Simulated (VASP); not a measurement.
# BP in VASP: a series of runs, part 2 of 2

VASP 6.6.1. The steps go on from the part before.

### Step 5. Single point, PBE

This run uses another cell than the first one.

Contents of INCAR:

```
  ALGO = Normal
  DIPOL = 0.5 0.5 0.500
  EDIFF = 1E-6
  ENCUT = 420
  GGA = PE
  GGA_COMPAT = False
  IDIPOL = 3
  ISIF = 2
  ISMEAR = 0
  LASPH = True
  LCHARG = False
  LDIPOL = True
  LREAL = False
  LWAVE = False
  NBANDS = 11
  NELM = 120
  NELMDL = -8
  PREC = Accurate
  SIGMA = 0.02
```

Contents of KPOINTS:

```
k-points
0
Gamma
  12 12 1
```

Contents of POSCAR:

```
BP
1.0
    3.0970000000      0.0000000000      0.0000000000
   -1.5485000000      2.6820806755      0.0000000000
    0.0000000000      0.0000000000     28.0000000000
B P
1 1
Direct
    0.3333333333      0.6666666667      0.5153035714
    0.6666666667      0.3333333333      0.4846964286
```

Potentials or basis: VASP PAW PBE potentials, release 64 (B, P).

Run with:

```sh
$ cat potpaw_PBE.64/B/POTCAR potpaw_PBE.64/P/POTCAR > POTCAR
$ mpirun -np 1 vasp_std > vasp.out
```

OUTCAR:

```text
EDIFF = 1E-6
   ENCUT = 420
   GGA = PE
   ISIF = 2
   ISMEAR = 0
   LASPH = True
   LREAL = False
   NELM = 120
   NELMDL = -8
   PREC = Accurate

 ion  position               nearest neighbor table
   1  0.333  0.667  0.515-   2 1.98   2 1.98   2 1.98
   2  0.667  0.333  0.485-   1 1.98   1 1.98   1 1.98

  LATTYP: Found a hexagonal cell.
 ALAT       =     3.0970000000
 C/A-ratio  =     9.0410074265

  Lattice vectors:

 A1 = (   3.0970000000,   0.0000000000,   0.0000000000)
 A2 = (  -1.5485000000,   2.6820806755,   0.0000000000)
 A3 = (   0.0000000000,   0.0000000000,  28.0000000000)

Analysis of symmetry for initial positions (statically):
=====================================================================
 Subroutine PRICEL returns:
 Original cell was already a primitive cell.

 Routine SETGRP: Setting up the symmetry group for a
 hexagonal supercell.

 Subroutine GETGRP returns: Found  6 space group operations
 (whereof  6 operations were pure point group operations)
 out of a pool of 24 trial point group operations.

[... 174 lines left out ...]
      5      -2.3791      0.00000
      6       0.8415      0.00000
      7       1.1191      0.00000
      8       1.4412      0.00000
      9       1.6376      0.00000
     10       2.3445      0.00000
     11       2.3781      0.00000
[... 239 lines left out ...]
 k-point    19 :       0.3333    0.3333    0.0000
  band No.  band energies     occupation
      1     -12.4400      2.00000
      2     -10.3806      2.00000
      3      -8.3629      2.00000
      4      -4.2707      2.00000
      5      -2.8318      0.54553
      6       0.7209      0.00000
      7       4.4322      0.00000
      8       5.3443      0.00000
      9       6.4268      0.00000
     10       7.5699      0.00000
     11       7.6838      0.00000

------------------------ aborting loop because EDIFF is reached ----------------------------------------

 vacuum level on the upper side and lower side of the slab       (xc-potential included)        -0.189         0.172

  FORCE on cell =-STRESS in cart. coord.  units (eV):
  Direction    XX          YY          ZZ          XY          YZ          ZX
  --------------------------------------------------------------------------------------
  -------------------------------------------------------------------------------------
  Total        0.8255982      0.8255982     -3.7759808      0.0000000      0.0000000      0.0000000
  in kB        5.6873276      5.6873276    -26.0117327      0.0000000      0.0000000      0.0000000
  external PRESSURE =      -4.8790258 kB  Pullay stress =       0.0000000 kB

 VOLUME and BASIS-vectors are now :
 -----------------------------------------------------------------------------
  energy-cutoff  :      420.00
  volume of cell :      232.58
      direct lattice vectors                 reciprocal lattice vectors
     3.097000000  0.000000000  0.000000000     0.322893122  0.186422431  0.000000000
    -1.548500000  2.682080675  0.000000000     0.000000000  0.372844862  0.000000000
     0.000000000  0.000000000 28.000000000     0.000000000  0.000000000  0.035714286

 POSITION                                       TOTAL-FORCE (eV/Angst)
 -----------------------------------------------------------------------------------
     -0.00000      1.78805     14.42850         0.000000      0.000000     -4.403221
      1.54850      0.89403     13.57150        -0.000000     -0.000000      4.403221
 -----------------------------------------------------------------------------------
    total drift:                                0.000000      0.000000     -0.000125

  FREE ENERGIE OF THE ION-ELECTRON SYSTEM (eV)
  ---------------------------------------------------
  free  energy   TOTEN  =       -10.6110972980 eV

  energy  without entropy=      -10.6102455052  energy(sigma->0) =      -10.61067140

 vacuum level on the upper side and lower side of the slab         0.968         1.337
```

OSZICAR:

```text
N       E                     dE             d eps       ncg     rms          rms(c)
DAV:   1     0.476068720504E+02    0.47607E+02   -0.22795E+03   418   0.404E+02
DAV:   2    -0.701376620108E+01   -0.54621E+02   -0.47052E+02   642   0.790E+01
DAV:   3    -0.113963865748E+02   -0.43826E+01   -0.43771E+01   625   0.320E+01
[... 19 lines left out ...]
DAV:  23    -0.106110836520E+02   -0.26518E-04   -0.19129E-06   504   0.437E-03    0.119E-03
DAV:  24    -0.106110906790E+02   -0.70271E-05   -0.29254E-07   576   0.201E-03    0.146E-03
DAV:  25    -0.106110956404E+02   -0.49614E-05   -0.32000E-07   523   0.212E-03    0.133E-03
DAV:  26    -0.106110966743E+02   -0.10339E-05   -0.34356E-08   544   0.784E-04    0.490E-04
DAV:  27    -0.106110972980E+02   -0.62371E-06   -0.38409E-08   518   0.736E-04
   1 F= -.10611097E+02 E0= -.10610671E+02  d E =-.851793E-03
```

Wall time 2.6 min (1 thread of Intel Xeon 8259CL, shared host); peak memory 0.32 GiB.

What came out:

- Free energy: -10.6111 eV
- Largest force: 4.403 eV/Å
- Band gap on the k mesh: zero (bands 4 and 5 overlap by 0.37 eV)

Forces on the atoms (eV/Å):
```
B    0.000  0.000 -4.403
P    0.000  0.000  4.403
```

### Step 6. Single point, PBE

This run uses another cell than the first one.

Contents of INCAR:

```
SYSTEM = BP
ALGO = Normal
DIPOL = 0.5 0.5 0.500
EDIFF = 1E-6
ENCUT = 420
GGA = PE
GGA_COMPAT = .False.
IDIPOL = 3
ISIF = 2
ISMEAR = 0
LASPH = .True.
LCHARG = .False.
LDIPOL = .True.
LREAL = .False.
LWAVE = .False.
NBANDS = 11
NELM = 120
NELMDL = -8
PREC = Accurate
SIGMA = 0.02
```

Contents of KPOINTS:

```
k-points
0
Gamma
  12 12 1
  0 0 0
```

Contents of POSCAR:

```
BP
1.0
    3.0970000000      0.0000000000      0.0000000000
   -1.5485000000      2.6820806755      0.0000000000
    0.0000000000      0.0000000000     28.0000000000
B P
1 1
Direct
    0.3333333333      0.6666666667      0.5025535714
    0.6666666667      0.3333333333      0.4974464286
```

Potentials or basis: VASP PAW PBE potentials, release 64 (B, P).

Run with:

```sh
$ cat potpaw_PBE.64/B/POTCAR potpaw_PBE.64/P/POTCAR > POTCAR
$ mpirun -np 1 vasp_std > vasp.out
```

OUTCAR:

```text
SYSTEM = BP
   EDIFF = 1E-6
   ENCUT = 420
   GGA = PE
   ISIF = 2
   ISMEAR = 0
   LASPH = .True.
   LREAL = .False.
   NELM = 120
   NELMDL = -8
   PREC = Accurate

 ion  position               nearest neighbor table
   1  0.333  0.667  0.503-   2 1.79   2 1.79   2 1.79
   2  0.667  0.333  0.497-   1 1.79   1 1.79   1 1.79

  LATTYP: Found a hexagonal cell.
 ALAT       =     3.0970000000
 C/A-ratio  =     9.0410074265

  Lattice vectors:

 A1 = (   3.0970000000,   0.0000000000,   0.0000000000)
 A2 = (  -1.5485000000,   2.6820806755,   0.0000000000)
 A3 = (   0.0000000000,   0.0000000000,  28.0000000000)

Analysis of symmetry for initial positions (statically):
=====================================================================
 Subroutine PRICEL returns:
 Original cell was already a primitive cell.

 Routine SETGRP: Setting up the symmetry group for a
 hexagonal supercell.

 Subroutine GETGRP returns: Found  6 space group operations
 (whereof  6 operations were pure point group operations)
 out of a pool of 24 trial point group operations.

[... 173 lines left out ...]
      6       0.9522      0.00000
      7       1.2122      0.00000
      8       1.2819      0.00000
      9       1.2819      0.00000
     10       1.6268      0.00000
     11       1.7692      0.00000
[... 239 lines left out ...]
 k-point    19 :       0.3333    0.3333    0.0000
  band No.  band energies     occupation
      1     -14.1067      2.00000
      2     -11.8519      2.00000
      3     -10.4362      2.00000
      4      -3.7706      2.00000
      5      -2.9364      0.00000
      6       2.4568      0.00000
      7       4.0905      0.00000
      8       5.1754      0.00000
      9       6.4756      0.00000
     10       7.5215      0.00000
     11       7.5471      0.00000

------------------------ aborting loop because EDIFF is reached ----------------------------------------

 vacuum level on the upper side and lower side of the slab       (xc-potential included)         0.040        -0.057

  FORCE on cell =-STRESS in cart. coord.  units (eV):
  Direction    XX          YY          ZZ          XY          YZ          ZX
  --------------------------------------------------------------------------------------
  -------------------------------------------------------------------------------------
  Total        3.9943950      3.9943950     -0.0427583      0.0000000      0.0000000      0.0000000
  in kB       27.5163304     27.5163304     -0.2945508      0.0000000      0.0000000      0.0000000
  external PRESSURE =      18.2460367 kB  Pullay stress =       0.0000000 kB

 VOLUME and BASIS-vectors are now :
 -----------------------------------------------------------------------------
  energy-cutoff  :      420.00
  volume of cell :      232.58
      direct lattice vectors                 reciprocal lattice vectors
     3.097000000  0.000000000  0.000000000     0.322893122  0.186422431  0.000000000
    -1.548500000  2.682080675  0.000000000     0.000000000  0.372844862  0.000000000
     0.000000000  0.000000000 28.000000000     0.000000000  0.000000000  0.035714286

 POSITION                                       TOTAL-FORCE (eV/Angst)
 -----------------------------------------------------------------------------------
     -0.00000      1.78805     14.07150         0.000000     -0.000000     -0.268628
      1.54850      0.89403     13.92850        -0.000000      0.000000      0.268628
 -----------------------------------------------------------------------------------
    total drift:                                0.000000      0.000000      0.000029

  FREE ENERGIE OF THE ION-ELECTRON SYSTEM (eV)
  ---------------------------------------------------
  free  energy   TOTEN  =       -12.0047358792 eV

  energy  without entropy=      -12.0047358792  energy(sigma->0) =      -12.00473588

 vacuum level on the upper side and lower side of the slab         1.237         1.138
```

stdout:

```text
POSCAR found type information on POSCAR B P
 POSCAR found :  2 types and       2 ions
 scaLAPACK will be used
 LDA part: xc-table for (Slater+PW92), standard interpolation
 POSCAR, INCAR and KPOINTS ok, starting setup
 FFT: planning ... GRIDC
 FFT: planning ... GRID_SOFT
 FFT: planning ... GRID
 WAVECAR not read
 entering main loop
```

Run time: 2.4 min. Hardware: 1 thread of Intel Xeon 8259CL, shared host; peak memory 0.32 GiB.

What came out:

```
Free energy            : -12.0047 eV
Largest force          : 0.269 eV/Å
Band gap on the k mesh : 0.83 eV
```

Forces in eV/Å, atoms in the order of the input:
```
B    0.000  0.000 -0.269
P    0.000  0.000  0.269
```

### Step 7. Summary

```csv
cell,smearing,gap on the mesh (eV),largest force (eV/Å)
"a = 3.035, b = 3.035, c = 28.000 Å, angles 90.0, 90.0, 120.0°, 2 atoms, atomic positions A",tetrahedron,1.05,1.92
"a = 3.097, b = 3.097, c = 28.000 Å, angles 90.0, 90.0, 120.0°, 2 atoms, atomic positions B",gaussian 0.02 eV,0.98,0.64
"a = 3.097, b = 3.097, c = 28.000 Å, angles 90.0, 90.0, 120.0°, 2 atoms, atomic positions A",gaussian 0.02 eV,1.18,2.16
"a = 3.097, b = 3.097, c = 28.000 Å, angles 90.0, 90.0, 120.0°, 2 atoms, atomic positions C",gaussian 0.02 eV,none,4.40
"a = 3.097, b = 3.097, c = 28.000 Å, angles 90.0, 90.0, 120.0°, 2 atoms, atomic positions D",gaussian 0.02 eV,0.83,0.27
```

Alike in all rows: task single point; level PBE; potentials or basis VASP PAW PBE potentials, release 64 (B, P); no spin polarisation; k mesh 12 × 12 × 1; cutoff (eV) 420.

Absolute energies hang on the potentials; compare differences alone.
